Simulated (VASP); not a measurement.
## SiC62 (a cell with a defect): relaxation of the atoms with PBEsol

The system is SiC62 (a cell with a defect).

```
CELL_PARAMETERS angstrom
7.10761 0.00000 0.00000
0.00000 7.10761 0.00000
0.00000 0.00000 7.10761
ATOMIC_POSITIONS crystal
C 0.00172 0.99426 0.99944
C 0.00121 0.00449 0.50064
C 0.99769 0.49791 0.00216
C 0.00192 0.49564 0.50233
C 0.50002 0.00341 0.99369
C 0.49842 0.00110 0.49799
C 0.49903 0.50321 0.00146
C 0.12139 0.12325 0.12684
C 0.12413 0.12492 0.62900
C 0.12363 0.62771 0.12910
C 0.12048 0.62654 0.62098
C 0.62467 0.12248 0.12471
C 0.62340 0.12507 0.62399
C 0.62255 0.62624 0.12619
C 0.62206 0.62646 0.62252
C 0.24913 0.25104 0.99910
C 0.24904 0.74710 0.99824
C 0.24846 0.75359 0.50437
C 0.74547 0.25063 0.99806
C 0.75156 0.24974 0.49985
C 0.75420 0.75237 0.00484
C 0.75065 0.74544 0.50310
C 0.37314 0.37563 0.12858
C 0.37159 0.37321 0.62699
C 0.37266 0.87092 0.12757
C 0.37158 0.87332 0.62685
C 0.88382 0.37387 0.12745
C 0.87413 0.37899 0.62549
C 0.87108 0.87182 0.13010
C 0.86929 0.87106 0.62244
C 0.25035 0.99995 0.24789
C 0.25191 0.00088 0.75015
C 0.25062 0.49367 0.24879
C 0.24580 0.50017 0.75499
C 0.74787 0.00156 0.24855
C 0.74986 0.99719 0.74739
C 0.75331 0.50069 0.25037
C 0.75392 0.50232 0.75228
C 0.37202 0.12489 0.37377
C 0.37833 0.12761 0.87761
C 0.37313 0.62509 0.37765
C 0.37722 0.62428 0.87386
C 0.87636 0.12626 0.37505
C 0.87266 0.12858 0.87231
C 0.87549 0.62456 0.37743
C 0.87642 0.62461 0.87236
C 0.99687 0.25226 0.25096
C 0.99816 0.25037 0.74948
C 0.00032 0.75083 0.25048
C 0.00194 0.74892 0.74965
C 0.50181 0.24953 0.24863
C 0.50039 0.24627 0.74923
C 0.50257 0.74510 0.24692
C 0.49630 0.75099 0.74986
C 0.12380 0.37358 0.37850
C 0.12740 0.37005 0.88252
C 0.12382 0.87730 0.37280
C 0.12812 0.87208 0.86996
C 0.63333 0.37191 0.38194
C 0.62690 0.37550 0.87585
C 0.62021 0.87765 0.37342
C 0.62236 0.87369 0.87092
Si 0.50504 0.49998 0.50081
```

```yaml
Program: VASP 6.6.1
Task: relaxation of the atoms
Functional: PBEsol
Potentials_or_basis: VASP PAW PBE potentials, release 64 (C, Si)
Cutoff: 520 eV
k_mesh: 1 × 1 × 1, shifted
Occupations: fermi-dirac, width 0.05 eV
Spin: no spin polarisation
Dipole_correction: no
Further_INCAR_settings: LREAL = Auto; ALGO = Normal; EDIFF = 1e-07; ISYM = -1; IBRION = 2; EDIFFG = -0.03; NSW = 100
```

The energy gained by relaxing is 119.3 meV/atom, the ionic steps are 23 and the pressure after relaxing is 9.4 GPa. The largest force after relaxing is 0.025 eV/Å. The band gap on the k mesh is 1.04 eV.

Forces on the atoms (eV/Å):
```
C    0.002 -0.006  0.000
C    0.008 -0.002 -0.004
C   -0.011  0.004  0.004
C   -0.001  0.001 -0.002
C    0.008 -0.006  0.006
C    0.001 -0.003 -0.008
C    0.005  0.003 -0.009
C   -0.003  0.000 -0.010
C   -0.012 -0.004  0.004
C   -0.005  0.000  0.001
C   -0.005 -0.009  0.001
C    0.002 -0.001 -0.003
C   -0.006 -0.005  0.000
C   -0.007 -0.010 -0.005
C    0.000 -0.002  0.011
C    0.011  0.005  0.001
C    0.002 -0.011 -0.004
C   -0.003  0.008 -0.009
C   -0.009  0.002 -0.002
C    0.004 -0.003 -0.005
C   -0.001 -0.006  0.007
C   -0.001  0.004  0.005
C    0.001 -0.002 -0.003
C    0.013  0.016 -0.007
C    0.008  0.006 -0.007
C    0.005  0.001  0.011
C    0.010  0.003 -0.013
C    0.002  0.004  0.011
C    0.007  0.001 -0.002
C    0.002  0.004  0.004
C    0.001 -0.020  0.010
C    0.003  0.001 -0.025
C    0.005  0.004  0.009
C   -0.004 -0.001 -0.002
C   -0.007 -0.004  0.013
C   -0.002 -0.001 -0.018
C   -0.001  0.006  0.008
C    0.005  0.003  0.005
C    0.013 -0.021 -0.004
C   -0.006  0.010 -0.001
C    0.006 -0.011  0.011
C    0.004 -0.002  0.008
C   -0.002  0.003 -0.005
C    0.006 -0.006  0.004
C    0.004 -0.002  0.006
C    0.000  0.006  0.001
C   -0.011  0.004  0.013
C    0.000  0.007 -0.020
C   -0.006 -0.005  0.009
C   -0.005 -0.003 -0.009
C    0.001 -0.006  0.000
C   -0.008  0.000  0.001
C    0.001  0.006  0.004
C    0.004  0.009 -0.003
C   -0.014  0.009  0.001
C    0.004  0.000  0.001
C    0.000 -0.001  0.001
C   -0.019  0.007  0.007
C   -0.002  0.000  0.001
C   -0.003  0.008  0.004
C    0.000 -0.005  0.004
C    0.008  0.004 -0.002
Si  -0.003  0.010 -0.006
```

Stress tensor (GPa, compression positive):
```
 4.24 -7.30 -2.24
-7.30  4.24 -2.25
-2.24 -2.25 19.58
```

The path:
```csv
step,energy change (eV),largest force (eV/Å),pressure (GPa)
1,0.0000,16.4623,15.11
2,14.3176,13.1947,20.94
3,-5.8803,4.3510,10.84
4,-5.8973,4.2169,10.86
5,-5.6530,5.5736,12.27
6,-6.7764,2.0286,10.93
7,-7.0685,2.2351,11.01
8,-7.1242,1.3029,10.93
9,-7.2885,1.1223,10.69
10,-7.2919,0.9333,10.71
11,-7.3954,0.8468,10.41
12,-7.3968,0.9366,10.38
13,-7.4681,0.4677,9.88
14,-7.4681,0.4736,9.87
15,-7.4984,0.2767,9.50
16,-7.4989,0.2354,9.54
17,-7.5106,0.1962,9.36
18,-7.5109,0.1715,9.39
19,-7.5148,0.0948,9.35
20,-7.5150,0.0915,9.35
21,-7.5160,0.0476,9.34
22,-7.5160,0.0487,9.34
23,-7.5163,0.0253,9.35
```

Final structure:
```cif
data_structure
_symmetry_space_group_name_H-M 'P 1'
_symmetry_Int_Tables_number 1
_cell_length_a 7.1076
_cell_length_b 7.1076
_cell_length_c 7.1076
_cell_angle_alpha 90.000
_cell_angle_beta 90.000
_cell_angle_gamma 90.000
_cell_volume 359.06
loop_
_atom_site_label
_atom_site_type_symbol
_atom_site_fract_x
_atom_site_fract_y
_atom_site_fract_z
_atom_site_occupancy
C1 C 0.99992 0.99988 0.99951 1
C2 C 0.01140 0.01138 0.50090 1
C3 C 0.99701 0.50281 0.00260 1
C4 C 0.00376 0.49588 0.49962 1
C5 C 0.50284 0.99694 0.00263 1
C6 C 0.49592 0.00374 0.49966 1
C7 C 0.49957 0.49952 0.99928 1
C8 C 0.12477 0.12472 0.12437 1
C9 C 0.14560 0.14550 0.64266 1
C10 C 0.12176 0.62863 0.12159 1
C11 C 0.12451 0.62407 0.62505 1
C12 C 0.62864 0.12173 0.12163 1
C13 C 0.62414 0.12444 0.62508 1
C14 C 0.62441 0.62437 0.12526 1
C15 C 0.63268 0.63263 0.63619 1
C16 C 0.24948 0.24943 0.00314 1
C17 C 0.24989 0.74964 0.99789 1
C18 C 0.24568 0.75462 0.49944 1
C19 C 0.74968 0.24982 0.99789 1
C20 C 0.75468 0.24562 0.49944 1
C21 C 0.74996 0.74992 0.00081 1
C22 C 0.75258 0.75254 0.50176 1
C23 C 0.37558 0.37557 0.12345 1
C24 C 0.33273 0.33262 0.64914 1
C25 C 0.37625 0.87351 0.12217 1
C26 C 0.37477 0.87706 0.62550 1
C27 C 0.87354 0.37623 0.12216 1
C28 C 0.87713 0.37471 0.62548 1
C29 C 0.87552 0.87550 0.12542 1
C30 C 0.88124 0.88118 0.62508 1
C31 C 0.25065 0.00032 0.24778 1
C32 C 0.25368 0.00162 0.75592 1
C33 C 0.24498 0.50196 0.24381 1
C34 C 0.24245 0.49495 0.75687 1
C35 C 0.75243 0.99992 0.25110 1
C36 C 0.75091 0.00046 0.74952 1
C37 C 0.75126 0.49785 0.24802 1
C38 C 0.75239 0.50115 0.75257 1
C39 C 0.38242 0.11665 0.35727 1
C40 C 0.37846 0.11925 0.88446 1
C41 C 0.35952 0.63720 0.36331 1
C42 C 0.37478 0.62370 0.87498 1
C43 C 0.88109 0.12538 0.37717 1
C44 C 0.87563 0.12536 0.87464 1
C45 C 0.87497 0.62553 0.37407 1
C46 C 0.87575 0.62578 0.87639 1
C47 C 0.00031 0.25060 0.24775 1
C48 C 0.00170 0.25359 0.75589 1
C49 C 0.99995 0.75241 0.25110 1
C50 C 0.00057 0.75086 0.74947 1
C51 C 0.50200 0.24502 0.24387 1
C52 C 0.49505 0.24237 0.75688 1
C53 C 0.49789 0.75120 0.24803 1
C54 C 0.50120 0.75231 0.75261 1
C55 C 0.11661 0.38241 0.35721 1
C56 C 0.11933 0.37838 0.88444 1
C57 C 0.12543 0.88106 0.37717 1
C58 C 0.12547 0.87557 0.87463 1
C59 C 0.63726 0.35952 0.36335 1
C60 C 0.62377 0.37470 0.87498 1
C61 C 0.62554 0.87497 0.37409 1
C62 C 0.62582 0.87568 0.87643 1
Si1 Si 0.47783 0.47777 0.50586 1
```

Levels at points of the mesh, in eV from the valence-band top:
```csv
k point,band 122,band 123,band 124,band 125,band 126,band 127,band 128,band 129,band 130,band 131
"(0.25, 0.25, 0.25)",-2.21,-1.96,-1.34,-1.21,0.00,1.04,2.36,4.21,4.22,4.40
```

Wall time 77 min on 1 thread of Intel Xeon 8259CL, on a shared host, peak memory 0.44 GiB.

Caveat: the PAW data sets were made with another functional, which shifts forces and pressure a little.
